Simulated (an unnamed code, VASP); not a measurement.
## YPd3 in VASP and in the unnamed code

```
Y Pd
1.0
     4.05677    0.00000    0.00000
     0.00000    4.05677    0.00000
     0.00000    0.00000    4.05677
Y Pd
1 3
Direct
  0.00000 0.00000 0.00000
  0.00000 0.50000 0.50000
  0.50000 0.00000 0.50000
  0.50000 0.50000 0.00000
```

Alike in both runs: functional PBEsol; k mesh 10 × 10 × 10; occupations gaussian, width 0.1 eV; no spin polarisation.

The unnamed code relaxed the structure, and its values are those at the end. VASP's run is a single point on that final structure, the one shown.

|  | VASP | unnamed code |
| --- | --- | --- |
| version | VASP 6.6.1 | unnamed code |
| potentials or method | VASP PAW PBE potentials, release 64 (Y_sv, Pd) | scalar-relativistic, plane waves, PAW |
| plane-wave cutoff (eV) | 500 | 420 |
| valence electrons in the cell | 41 | 65 |

The unnamed code gave:

| Property | Result |
| --- | --- |
| gap on the k mesh at the Fermi level (eV) | none |
| pressure (GPa) | 0.0 |

**Question.** Estimate VASP's values.

**Answer.** gap on the k mesh at the Fermi level (eV): none; pressure (GPa): -0.1.

VASP's potentials were made for PBE, not for PBEsol. A gap of «none» marks a metal or a gap that the smearing closes. VASP's potentials hold 41 valence electrons a cell and the unnamed code's 65, so a difference there can come from the potentials and not from the codes.
